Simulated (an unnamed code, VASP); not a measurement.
**Two plane-wave programs on CoSi**

The input INCAR:

```
PREC = Accurate ; ENCUT = 600
EDIFF = 1E-6 ; ISMEAR = 0
SIGMA = 0.1 ; LREAL = F
LASPH = T ; NELM = 100
ALGO = Normal ; ISIF = 3
LWAVE = F ; LCHARG = F
GGA = PE ; IVDW = 12
IBRION = 2 ; NSW = 70
EDIFFG = -0.005
```

File KPOINTS:

```
regular mesh
0
Gamma
  8 8 8
```

POSCAR

```
CoSi
1.0
    4.4308490700      0.0000000000      0.0000000000
    0.0000000000      4.4308490700      0.0000000000
    0.0000000000      0.0000000000      4.4308490700
Co Si
4 4
Direct
    0.1450189116      0.1450189116      0.1450189116
    0.3549810884      0.8549810884      0.6450189116
    0.6450189116      0.3549810884      0.8549810884
    0.8549810884      0.6450189116      0.3549810884
    0.8431597104      0.8431597104      0.8431597104
    0.6568402896      0.1568402896      0.3431597104
    0.3431597104      0.6568402896      0.1568402896
    0.1568402896      0.3431597104      0.6568402896
```

Input for the unnamed code:

```yaml
crystal:
  lattice:
    - [4.43084907, 0.0, 0.0]
    - [0.0, 4.43084907, 0.0]
    - [0.0, 0.0, 4.43084907]
  atoms:
    - { symbol: Co, position: [0.1450189116, 0.1450189116, 0.1450189116] }
    - { symbol: Co, position: [0.3549810884, 0.8549810884, 0.6450189116] }
    - { symbol: Co, position: [0.6450189116, 0.3549810884, 0.8549810884] }
    - { symbol: Co, position: [0.8549810884, 0.6450189116, 0.3549810884] }
    - { symbol: Si, position: [0.8431597104, 0.8431597104, 0.8431597104] }
    - { symbol: Si, position: [0.6568402896, 0.1568402896, 0.3431597104] }
    - { symbol: Si, position: [0.3431597104, 0.6568402896, 0.1568402896] }
    - { symbol: Si, position: [0.1568402896, 0.3431597104, 0.6568402896] }
basis:
  ecutwfc: 420
kpoints:
  mp_grid: { grid: [8, 8, 8] }
hamiltonian:
  xc: pbe
  dispersion: d3bj
scf:
  occupations: { method: gaussian, width: 0.1 }
output:
  forces: true
  stress: true
  eigenvalues: true
relax:
  adjacent_minimum: "off"
  f_tol: 0.005
  max_steps: 50
  cell: { stress_tol: 0.05 }
```

Alike in both runs: task relaxation of cell and atoms; functional PBE; dispersion D3(BJ); k mesh 8 × 8 × 8; occupations gaussian, width 0.1 eV; no spin polarisation.

|  | VASP | unnamed code |
| --- | --- | --- |
| version | VASP 6.6.1 | unnamed code |
| potentials or method | VASP PAW PBE potentials, release 64 (Co, Si) | scalar-relativistic, plane waves, PAW |
| plane-wave cutoff (eV) | 600 | 420 |
| valence electrons in the cell | 52 | 84 |

```tsv
	VASP	unnamed code	unnamed code less VASP
gap on the k mesh at the Fermi level, each at its own relaxed structure (eV)	none	none	-
relaxed volume (Å³/atom)	10.51	10.51	+0.003
relaxed length of the cell vector where the two differ most in proportion (Å)	4.381	4.381	+0.0005
```

A gap of «none» marks a metal or a gap that the smearing closes. VASP's potentials hold 52 valence electrons a cell and the unnamed code's 84, so a difference there can come from the potentials and not from the codes.

Cost of the runs:

- unnamed code: 72 s of wall time on 2 threads of an Arm Neoverse V1, started by `dft run input.yaml --threads 2 --pin off --max-ram 5120MiB --backend cpu --events-out ev --progress --plain --runs-dir out`.

Each time is that of a single run on a host shared with other jobs, which can slow it. The unnamed code's time covers its whole relaxation, of 6 steps. The unnamed code was a development build.
